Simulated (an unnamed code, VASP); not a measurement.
Al: VASP beside the unnamed code

Contents of INCAR:

```
PREC     = Accurate       # precision mode
ENCUT    = 500            # plane-wave cutoff, eV
EDIFF    = 1E-6           # SCF threshold, eV
ISMEAR   = 0              # smearing method
SIGMA    = 0.15           # smearing width, eV
LREAL    = False          # projectors in reciprocal space
LASPH    = True           # aspherical terms in the spheres
NELM     = 120            # most SCF steps
ALGO     = Normal         # electronic algorithm
ISIF     = 2              # what is computed and relaxed
LWAVE    = False          # write WAVECAR
LCHARG   = False          # write CHGCAR
GGA      = PS             # functional
NBANDS   = 14             # bands
GGA_COMPAT= False
```

Contents of KPOINTS:

```
Automatic mesh
0
Gamma
  16 16 5
```

File POSCAR:

```
Al
1.0
   -1.6063180831      1.6063180831     -1.6063180831
   -1.6063180831     -1.6063180831      1.6063180831
   -1.2850544665      6.1040087160      6.7465359492
Al
4
Direct
   -0.2625000000     -0.4375000000      0.8750000000
    0.4625000000      0.4375000000      0.1250000000
   -0.1125000000     -0.1875000000      0.3750000000
    0.3125000000      0.1875000000      0.6250000000
```

Input for the unnamed code:

```yaml
crystal:
  lattice:
    - [-1.6063180831, 1.6063180831, -1.6063180831]
    - [-1.6063180831, -1.6063180831, 1.6063180831]
    - [-1.2850544665, 6.104008716, 6.7465359492]
  atoms:
    - { symbol: Al, position: [-0.2625, -0.4375, 0.875] }
    - { symbol: Al, position: [0.4625, 0.4375, 0.125] }
    - { symbol: Al, position: [-0.1125, -0.1875, 0.375] }
    - { symbol: Al, position: [0.3125, 0.1875, 0.625] }
basis:
  ecutwfc: 420
kpoints:
  mp_grid: { grid: [16, 16, 5] }
hamiltonian:
  xc: pbesol
  pseudopotentials: { kind: paw, paw: { folder: soft_1 } }
scf:
  occupations: { method: gaussian, width: 0.15 }
  mixing: { algorithm: anderson, beta: 0.2, ndim: 16 }
output:
  forces: true
  eigenvalues: true
  stress: true
```

Alike in both runs: task single point; functional PBEsol; k mesh 16 × 16 × 5; occupations gaussian, width 0.15 eV; no spin polarisation.

|  | VASP | unnamed code |
| --- | --- | --- |
| version | VASP 6.6.1 | unnamed code |
| potentials or method | VASP PAW PBE potentials, release 64 (Al) | scalar-relativistic, plane waves, PAW |
| plane-wave cutoff (eV) | 500 | 420 |
| valence electrons in the cell | 12 | 12 |

VASP gave:

- gap on the k mesh at the Fermi level (eV): none
- pressure (GPa): 3.5
- traceless stress, the component that is largest in VASP (GPa): 4.92
- rms of the force components (eV/Å): 0.833

Problem. Estimate the unnamed code's values.

Solution. gap on the k mesh at the Fermi level (eV): none; pressure (GPa): 3.4; traceless stress, the component that is largest in VASP (GPa): 4.90; rms of the force components (eV/Å): 0.828.

VASP's potentials were made for PBE, not for PBEsol, and the unnamed code warns of the same on its side. Atom by atom the forces differ by 0.004 eV/Å (rms over components). A gap of «none» marks a metal or a gap that the smearing closes.

How long it took:

|  | VASP | unnamed code |
| --- | --- | --- |
| wall time | not given | 39 s |
| run on | 1 core | 2 threads |
| processor | virtual AMD Turin | Arm Neoverse N1 |
| launch command | `mpirun -np 1 vasp_std > vasp.out` | `dft run input.yaml --threads 2 --pin off --max-ram 4096MiB --backend cpu --events-out ev --progress --plain --runs-dir out` |

Each time is that of a single run on a host shared with other jobs, which can slow it. A time includes anything else that the run computed. The unnamed code was a development build. These times show the scale of the cost.
